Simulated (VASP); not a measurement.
# TiHg2 (Fm-3m) in VASP: relaxation of cell and atoms with r2SCAN

Aim: the relaxation of cell and atoms of TiHg2 with r2SCAN.

Everything below comes from runs of VASP 6.6.1. Logs are shortened: lines on timing, memory, paths and dates and some standing lists are left out, and cuts for length are marked.

## (1) The cell of the first run

It takes space group Fm-3m (No. 225, cubic). Conventional cell: a = 6.327 Å, b = 6.327 Å, c = 6.327 Å, α = 90.00°, β = 90.00°, γ = 90.00°. Ti (site symmetry m-3m) has 8 Hg at 2.74 Å within 3.6 Å. Within 3.6 Å of Hg (site symmetry -43m) lie 4 Ti at 2.74 Å and 6 Hg at 3.16 Å.

## (2) Relaxation of cell and atoms, r2SCAN

The input, POSCAR:

```
TiHg2
1.0
    0.0000000000      3.1633531805      3.1633531805
    3.1633531805      0.0000000000      3.1633531805
    3.1633531805      3.1633531805      0.0000000000
Ti Hg
1 2
Direct
    0.0000000000      0.0000000000      0.0000000000
    0.2500000000      0.2500000000      0.2500000000
    0.7500000000      0.7500000000      0.7500000000
```

The input, INCAR.step1:

```
  PREC = Accurate
  ENCUT = 600
  ISMEAR = 0
  SIGMA = 0.1
  LREAL = F
  LASPH = T
  NELM = 120
  GGA = PE
  ALGO = Normal
  EDIFF = 1E-5
  LWAVE = T
  LCHARG = F
  GGA_COMPAT = F
  IBRION = 2
  ISIF = 3
  EDIFFG = -0.005
  NELMIN = 4
  NSW = 100
```

The input, INCAR.step2:

```
  PREC = Accurate
  ENCUT = 600
  EDIFF = 1E-7
  ISMEAR = 0
  SIGMA = 0.1
  LREAL = F
  LASPH = T
  NELM = 120
  ALGO = Normal
  ISIF = 3
  LWAVE = F
  LCHARG = F
  METAGGA = R2SCAN
  LMIXTAU = T
  IBRION = 2
  NSW = 90
  EDIFFG = -0.04
  ISTART = 1
  GGA_COMPAT = F
  NELMIN = 4
```

The input, KPOINTS:

```
regular mesh
0
Gamma
  6 6 6
```

Potentials or basis: VASP PAW PBE potentials, release 64 (Ti_sv, Hg_sv_GW).

Launch:

```console
> cat potpaw_PBE.64/Ti_sv/POTCAR potpaw_PBE.64/Hg_sv_GW/POTCAR > POTCAR
> cp INCAR.step1 INCAR
> mpirun -np 1 vasp_std > vasp.out
> cp INCAR.step2 INCAR
> mpirun -np 1 vasp_std > vasp.out
```

OUTCAR:

```text
PREC = Accurate
   ENCUT = 600
   EDIFF = 1E-7
   ISMEAR = 0
   LREAL = F
   LASPH = T
   NELM = 120
   ISIF = 3
   METAGGA = R2SCAN
   IBRION = 2
   NSW = 90
   EDIFFG = -0.04
   ISTART = 1
   NELMIN = 4

 ion  position               nearest neighbor table
   1  0.000  0.000  0.000-   3 2.74   3 2.74   2 2.74   3 2.74   2 2.74   2 2.74   3 2.74   2 2.74

   2  0.250  0.250  0.250-   1 2.74   1 2.74   1 2.74   1 2.74   3 3.16   3 3.16   3 3.16   3 3.16
                             3 3.16   3 3.16
   3  0.750  0.750  0.750-   1 2.74   1 2.74   1 2.74   1 2.74   2 3.16   2 3.16   2 3.16   2 3.16
                             2 3.16   2 3.16

  LATTYP: Found a face centered cubic cell.
 ALAT       =     6.3267063610

  Lattice vectors:

 A1 = (   0.0000000000,   3.1633531805,   3.1633531805)
 A2 = (   3.1633531805,   0.0000000000,   3.1633531805)
 A3 = (   3.1633531805,   3.1633531805,   0.0000000000)

Analysis of symmetry for initial positions (statically):
=====================================================================
 Subroutine PRICEL returns:
 Original cell was already a primitive cell.

 Routine SETGRP: Setting up the symmetry group for a
 face centered cubic supercell.

 Subroutine GETGRP returns: Found 48 space group operations
 (whereof 48 operations were pure point group operations)
 out of a pool of 48 trial point group operations.

The static configuration has the point symmetry O_h .

Analysis of symmetry for dynamics (positions and initial velocities):
=====================================================================
 Subroutine PRICEL returns:
 Original cell was already a primitive cell.

 Routine SETGRP: Setting up the symmetry group for a
 face centered cubic supercell.

 Subroutine GETGRP returns: Found 48 space group operations
 (whereof 48 operations were pure point group operations)
 out of a pool of 48 trial point group operations.

The dynamic configuration has the point symmetry O_h .

 Subroutine INISYM returns: Found 48 space group operations
 (whereof 48 operations are pure point group operations),
 and found     1 'primitive' translations

----------------------------------------------------------------------------------------

                                     Primitive cell

  volume of cell :      63.3101
[... 68 lines left out ...]
   dimension x,y,z NGXF=    72 NGYF=   72 NGZF=   72
   ions per type =               1   2
   NGX,Y,Z   is equivalent  to a cutoff of  13.38, 13.38, 13.38 a.u.
   NGXF,Y,Z  is equivalent  to a cutoff of  26.76, 26.76, 26.76 a.u.
 SYSTEM =  unknown system
   PREC   = accura    normal or accurate (medium, high low for compatibility)
   ISTART =      1    job   : 0-new  1-cont  2-samecut
   ICHARG =      0    charge: 1-file 2-atom 10-const
   ISPIN  =      1    spin polarized calculation?
   LNONCOLLINEAR =      F non collinear calculations
   LSORBIT =      F    spin-orbit coupling
   LASPH  =      T    aspherical Exc in radial PAW
   ENCUT  =  600.0 eV  44.10 Ry    6.64 a.u.   8.94  8.94  8.94*2*pi/ulx,y,z
   NELM   =    120;   NELMIN=  4; NELMDL=  0     # of ELM steps
   EDIFF  = 0.1E-06   stopping-criterion for ELM
   LREAL  =      F    real-space projection
   EDIFFG = -.4E-01   stopping-criterion for IOM
   NSW    =     90    number of steps for IOM
   IBRION =      2    ionic relax: 0-MD 1-quasi-New 2-CG
   NFREE  =      1    steps in history (QN), initial steepest desc. (CG)
   ISIF   =      3    stress and relaxation
   ISYM   =      2    0-nonsym 1-usesym 2-fastsym
   POTIM  = 0.5000    time-step for ionic-motion
   TEBEG  =    0.0;   TEEND  =   0.0 temperature during run
   PSTRESS=    0.0 pullay stress
   NELECT =      52.0000    total number of electrons
   NUPDOWN=      -1.0000    fix difference up-down
   EMIN   =  10.00;   EMAX   =-10.00  energy-range for DOS
   EFERMI =   0.00;   METHOD = LEGACY
   ISMEAR =     0;   SIGMA  =   0.10  broadening in eV -4-tet -1-fermi 0-gaus
   EFERMI_NEDOS =   21; number of points for ismear=-14 and -15
   IALGO  =     38    algorithm
   IMIX   =      4    mixing-type and parameters
     AMIX     =   0.40;   BMIX     =  1.00
     AMIX_MAG =   1.60;   BMIX_MAG =  1.00
  volume/ion in A,a.u.               =      21.10       142.41
  Fermi-wavevector in a.u.,A,eV,Ry     =   1.533151  2.897235 31.981201  2.350552
  Thomas-Fermi vector in A             =   2.640258
   LORBIT       =      0    0 simple, 1 ext, 2 COOP (PROOUT), +10 PAW based schemes
   METAGGA = R2SCAN    functional components
   LHFCALC =     F    Hartree Fock is set to
   AEXX    =    0.0000 exact exchange contribution
   IVDW    =     0    specifies the selected vdW correction
   LEPSILON=     F    determine dielectric tensor
   LRPA    =     F    only Hartree local field effects (RPA)
 conjugate gradient relaxation of ions
 non-spin polarized calculation
 Gauss-broadening in eV      SIGMA  =   0.10
  energy-cutoff  :      600.00
  volume of cell :       63.31
 maximum number of plane-waves:      2126
   NGX = 17   NGY = 17   NGZ = 17

--------------------------------------- Ionic step        1  -------------------------------------------

 number of electron      51.9999986 magnetization

 Free energy of the ion-electron system (eV)
  ---------------------------------------------------
  ext. energy  EPLUGINS =         0.00000000
  ---------------------------------------------------
  free energy    TOTEN  =      -110.68820074 eV

  energy without entropy =     -110.68155262  energy(sigma->0) =     -110.68487668

------------------------ aborting loop because EDIFF is reached ----------------------------------------

  FORCE on cell =-STRESS in cart. coord.  units (eV):
  Direction    XX          YY          ZZ          XY          YZ          ZX
  --------------------------------------------------------------------------------------
  -------------------------------------------------------------------------------------
  Total        2.1687535      2.1687535      2.1687535     -0.0000000      0.0000000     -0.0000000
  in kB       54.8842502     54.8842502     54.8842502     -0.0000000      0.0000000     -0.0000000
  external PRESSURE =      54.8842502 kB  Pullay stress =       0.0000000 kB
[... 61 lines left out ...]
--------------------------------------- Ionic step        3  -------------------------------------------

 number of electron      52.0000012 magnetization

 Free energy of the ion-electron system (eV)
  ---------------------------------------------------
  ext. energy  EPLUGINS =         0.00000000
  ---------------------------------------------------
  free energy    TOTEN  =      -110.74995432 eV

  energy without entropy =     -110.74087146  energy(sigma->0) =     -110.74541289

 E-fermi :   6.3310     XC(G=0): -11.8701

 val. band max:        6.1733719309   @ k =   0.5000   0.0000   0.0000
 cond. band min:       6.3432324300   @ k =   0.5000   0.5000   0.0000
 fundamental gap:      0.1698604991
 Fermi energy:         6.3310163496

 k-point     1 :       0.0000    0.0000    0.0000
  band No.  band energies     occupation
      1    -111.6135      2.00000
      2    -111.6121      2.00000
      3     -59.3198      2.00000
      4     -59.3198      2.00000
      5     -59.3198      2.00000
      6     -59.3022      2.00000
[... 563 lines left out ...]
  FREE ENERGIE OF THE ION-ELECTRON SYSTEM (eV)
  ---------------------------------------------------
  free  energy   TOTEN  =      -110.7499543184 eV

  energy  without entropy=     -110.7408714611  energy(sigma->0) =     -110.74541289

 reached required accuracy - stopping structural energy minimisation
```

OUTCAR.step1:

```text
PREC = Accurate
   ENCUT = 600
   ISMEAR = 0
   LREAL = F
   LASPH = T
   NELM = 120
   GGA = PE
   EDIFF = 1E-5
   IBRION = 2
   ISIF = 3
[... 389 lines left out ...]
 cond. band min:       6.0821716506   @ k =  -0.3333   0.3333   0.0000
 fundamental gap:      0.1595047783
 Fermi energy:         6.0588693328

 k-point     1 :       0.0000    0.0000    0.0000
  band No.  band energies     occupation
      1    -109.3506      2.00000
      2    -109.3497      2.00000
      3     -57.6683      2.00000
      4     -57.6683      2.00000
      5     -57.6683      2.00000
      6     -57.6549      2.00000
[... 563 lines left out ...]
  FREE ENERGIE OF THE ION-ELECTRON SYSTEM (eV)
  ---------------------------------------------------
  free  energy   TOTEN  =        -7.3634777264 eV

  energy  without entropy=       -7.3521770006  energy(sigma->0) =       -7.35782736

 reached required accuracy - stopping structural energy minimisation
```

It took 13 min on 1 thread of Intel Xeon Platinum 8375C at 2.90GHz (Ice Lake), shared host; peak memory 0.25 GiB.

Results:

| Property | Result |
| --- | --- |
| Free energy | -110.7500 eV |
| Relaxed volume | 22.38 Å³/atom |
| Relaxed cell | a = 4.562 Å, b = 4.562 Å, c = 4.562 Å, α = 60.00°, β = 60.00°, γ = 60.00° |
| Space group after relaxing (to 0.1 Å) | Fm-3m (No. 225) |
| Energy gained by relaxing | 20.6 meV/atom |
| Ionic steps | 3 |
| Pressure after relaxing | 0.0 GPa |
| Band gap on the k mesh | zero (bands 26 and 27 overlap by 0.67 eV) |

Step by step:
```csv
step,energy change (eV),largest force (eV/Å),pressure (GPa),volume (Å³)
1,0.0000,0.0000,5.49,63.31
2,-0.0300,0.0000,-3.22,70.17
3,-0.0618,0.0000,-0.01,67.14
```

Final structure:
```yaml
crystal:
  lattice:
    - [0.00000, 3.22598, 3.22598]
    - [3.22598, 0.00000, 3.22598]
    - [3.22598, 3.22598, 0.00000]
  atoms:
    - { symbol: Ti, position: [0.00000, 0.00000, 0.00000] }
    - { symbol: Hg, position: [0.25000, 0.25000, 0.25000] }
    - { symbol: Hg, position: [0.75000, 0.75000, 0.75000] }
```

Levels at points of the mesh, in eV from the Fermi level:
```csv
k point,band 22,band 23,band 24,band 25,band 26,band 27,band 28,band 29,band 30,band 31
"(0.00, 0.00, 0.00)",-6.52,-6.52,-0.96,-0.96,-0.96,1.15,1.15,1.46,6.09,6.09
"(0.50, 0.00, 0.00)",-7.53,-6.14,-5.58,-0.16,-0.16,0.94,1.03,1.03,3.99,3.99
"(0.50, 0.50, 0.00)",-6.55,-4.43,-3.11,-2.96,0.01,0.01,0.77,0.77,0.77,1.64
```

Caveat: the PAW data sets were made with another functional, which shifts forces and pressure a little; spin-orbit coupling is left out, which moves the levels of the heavy elements.

The gap in the log of VASP goes by the Fermi energy; the results here count the filled bands.